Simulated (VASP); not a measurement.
# MoSe2 in VASP: a series of runs, part 2 of 2

VASP 6.6.1. The steps go on from the part before.

## (4) Single point, PBE+D3(BJ)

INCAR

```
  PREC = Accurate
  ENCUT = 400
  EDIFF = 1E-6
  ISMEAR = 0
  SIGMA = 0.1
  LREAL = F
  LASPH = T
  NELM = 120
  ALGO = Normal
  ISIF = 2
  LWAVE = F
  LCHARG = F
  LDIPOL = T
  IDIPOL = 3
  DIPOL = 0.5 0.5 0.500
  GGA = PE
  IVDW = 12
  NBANDS = 20
  GGA_COMPAT = F
  NELMDL = -8
```

KPOINTS

```
regular mesh
0
Gamma
  15 15 1
```

POSCAR

```
MoSe2
1.0
    3.0720000000      0.0000000000      0.0000000000
   -1.5360000000      2.6604300404      0.0000000000
    0.0000000000      0.0000000000     32.0000000000
Mo Se
1 2
Direct
    0.0000000000      0.0000000000      0.5000000000
    0.3333333333      0.6666666667      0.5519062500
    0.6666666667      0.3333333333      0.4480937500
```

Potentials or basis: VASP PAW PBE potentials, release 64 (Mo_sv, Se).

Started as:

```
$ cat potpaw_PBE.64/Mo_sv/POTCAR potpaw_PBE.64/Se/POTCAR > POTCAR
$ mpirun -np 1 vasp_std > vasp.out
```

OUTCAR:

```text
PREC = Accurate
   ENCUT = 400
   EDIFF = 1E-6
   ISMEAR = 0
   LREAL = F
   LASPH = T
   NELM = 120
   ISIF = 2
   GGA = PE
   IVDW = 12
   NELMDL = -8
 IVDW          = 12

 ion  position               nearest neighbor table
   1  0.000  0.000  0.500-   2 2.43   3 2.43   2 2.43   3 2.43   3 2.43   2 2.43
   2  0.333  0.667  0.552-   1 2.43   1 2.43   1 2.43
   3  0.667  0.333  0.448-   1 2.43   1 2.43   1 2.43

  LATTYP: Found a hexagonal cell.
 ALAT       =     3.0720000000
 C/A-ratio  =    10.4166666667

  Lattice vectors:

[... 753 lines left out ...]

  FORCE on cell =-STRESS in cart. coord.  units (eV):
  Direction    XX          YY          ZZ          XY          YZ          ZX
  --------------------------------------------------------------------------------------
  -------------------------------------------------------------------------------------
  Total       7.64110     7.64110     8.95644     0.00000    -0.00000     0.00000
  in kB      46.81055    46.81055    54.86850     0.00000    -0.00000     0.00000
  external pressure =       49.50 kB  Pullay stress =        0.00 kB

 VOLUME and BASIS-vectors are now :
 -----------------------------------------------------------------------------
  energy-cutoff  :      400.00
  volume of cell :      261.53
      direct lattice vectors                 reciprocal lattice vectors
     3.072000000  0.000000000  0.000000000     0.325520833  0.187939541  0.000000000
    -1.536000000  2.660430040  0.000000000     0.000000000  0.375879082  0.000000000
     0.000000000  0.000000000 32.000000000     0.000000000  0.000000000  0.031250000

 POSITION                                       TOTAL-FORCE (eV/Angst)
 -----------------------------------------------------------------------------------
      0.00000      0.00000     16.00000         0.000000      0.000000     -0.000000
     -0.00000      1.77362     17.66100         0.000000     -0.000000      2.734256
      1.53600      0.88681     14.33900        -0.000000      0.000000     -2.734256
 -----------------------------------------------------------------------------------
    total drift:                               -0.000000     -0.000000     -0.000000

  FREE ENERGIE OF THE ION-ELECTRON SYSTEM (eV)
  ---------------------------------------------------
  free  energy   TOTEN  =       -19.7532578147 eV

  energy  without entropy=      -19.7504401249  energy(sigma->0) =      -19.75184897

 vacuum level on the upper side and lower side of the slab         2.617         2.617
```

stdout:

```text
POSCAR found type information on POSCAR MoSe
 POSCAR found :  2 types and       3 ions
 scaLAPACK will be used
 LDA part: xc-table for (Slater+PW92), standard interpolation
 POSCAR, INCAR and KPOINTS ok, starting setup
 FFT: planning ... GRIDC
 FFT: planning ... GRID_SOFT
 FFT: planning ... GRID
 WAVECAR not read
 entering main loop
```

Run time: 4.6 min. Hardware: 1 thread of AMD EPYC 7R13, shared host; peak memory 0.3 GiB.

What came out:

```yaml
Free_energy: -19.7533 eV
Largest_force: 2.734 eV/Å
Band_gap_on_the_k_mesh: zero (bands 13 and 14 overlap by 0.29 eV)
Dispersion_energy_per_atom: -0.399 eV
```

Forces on the atoms (eV/Å):
```
Mo   0.000  0.000  0.000
Se   0.000  0.000  2.734
Se   0.000  0.000 -2.734
```

## (5) Single point, PBE+D3(BJ)

INCAR

```
PREC = Accurate
ENCUT = 400
EDIFF = 1E-6
ISMEAR = 0
SIGMA = 0.1
LREAL = False
LASPH = True
NELM = 120
ALGO = Normal
ISIF = 2
LWAVE = False
LCHARG = True
LDIPOL = True
IDIPOL = 3
DIPOL = 0.5 0.5 0.500
GGA = PE
IVDW = 12
LELF = True
LVHAR = True
LVACPOTAV = True
NBANDS = 20
GGA_COMPAT = False
NELMDL = -8
```

KPOINTS

```
Automatic mesh
0
Gamma
  15 15 1
```

POSCAR

```
MoSe2
1.0
    3.0720000000      0.0000000000      0.0000000000
   -1.5360000000      2.6604300404      0.0000000000
    0.0000000000      0.0000000000     32.0000000000
Mo Se
1 2
Direct
    0.0000000000      0.0000000000      0.5000000000
    0.3333333333      0.6666666667      0.5542500000
    0.6666666667      0.3333333333      0.4457500000
```

Started as:

```
$ cat potpaw_PBE.64/Mo_sv/POTCAR potpaw_PBE.64/Se/POTCAR > POTCAR
$ mpirun -np 1 vasp_std > vasp.out
```

Run time: 4.8 min. Hardware: 1 thread of AMD EPYC 7R13, shared host; peak memory 0.3 GiB.

It converged, with:

```
Free energy                : -20.0463 eV
Largest force              : 1.215 eV/Å
Band gap on the k mesh     : zero (bands 13 and 14 overlap by 0.26 eV)
Dispersion energy per atom : -0.393 eV
```

Forces in eV/Å, atoms in the order of the input:
```
Mo   0.000  0.000  0.000
Se   0.000  0.000  1.215
Se   0.000  0.000 -1.215
```

Levels at points of the mesh, in eV from the Fermi level:
```
           k point  band 9  band 10  band 11  band 12  band 13  band 14  band 15  band 16  band 17  band 18
(0.00, 0.00, 0.00)   -2.79    -2.79    -1.83    -0.48    -0.48     1.49     1.49     3.95     4.05     4.13
```

## (6) Single point, PBE+D3(BJ)

INCAR

```
PREC = Accurate ; ENCUT = 400
EDIFF = 1E-6 ; ISMEAR = 0
SIGMA = 0.1 ; LREAL = F
LASPH = T ; NELM = 120
ALGO = Normal ; ISIF = 2
LWAVE = F ; LCHARG = T
LDIPOL = T ; IDIPOL = 3
DIPOL = 0.5 0.5 0.500 ; GGA = PE
IVDW = 12 ; LELF = T
LVHAR = T ; LVACPOTAV = T
NBANDS = 20 ; GGA_COMPAT = F
NELMDL = -8
```

KPOINTS

```
regular mesh
0
Gamma
  15 15 1
```

POSCAR

```
MoSe2
1.0
    3.0720000000      0.0000000000      0.0000000000
   -1.5360000000      2.6604300404      0.0000000000
    0.0000000000      0.0000000000     32.0000000000
Mo Se
1 2
Direct
    0.0000000000      0.0000000000      0.5000000000
    0.3333333333      0.6666666667      0.5565937500
    0.6666666667      0.3333333333      0.4434062500
```

Potentials or basis: VASP PAW PBE potentials, release 64 (Mo_sv, Se).

Started as:

```
$ cat potpaw_PBE.64/Mo_sv/POTCAR potpaw_PBE.64/Se/POTCAR > POTCAR
$ mpirun -np 1 vasp_std > vasp.out
```

Run time: 4.6 min. Hardware: 1 thread of AMD EPYC 7R13, shared host; peak memory 0.3 GiB.

Results (log left out):

- Free energy: -20.1299 eV
- Largest force: 0.058 eV/Å
- Band gap on the k mesh: zero (bands 13 and 14 overlap by 0.24 eV)
- Dispersion energy per atom: -0.386 eV

Forces in eV/Å, atoms in the order of the input:
```
Mo   0.000  0.000  0.000
Se   0.000  0.000 -0.058
Se   0.000  0.000  0.058
```

Levels at points of the mesh, in eV from the Fermi level:
```csv
k point,band 10,band 11,band 12,band 13,band 14,band 15,band 16,band 17
"(0.00, 0.00, 0.00)",-2.26,-1.88,-0.17,-0.17,1.77,1.77,3.97,4.01
```

## (7) Summary

| cell | gap on the mesh (eV) | largest force (eV/Å) |
| --- | --- | --- |
| as given, atomic positions A | none | 0.55 |
| as given, atomic positions B | none | 0.60 |
| as given, atomic positions C | none | 2.73 |
| as given, atomic positions D | none | 1.22 |
| as given, atomic positions E | none | 0.06 |

Alike in all rows: task single point; level PBE+D3(BJ); potentials or basis VASP PAW PBE potentials, release 64 (Mo_sv, Se); no spin polarisation; k mesh 15 × 15 × 1; cutoff (eV) 400; smearing gaussian 0.1 eV.

Absolute energies hang on the potentials; compare differences alone.
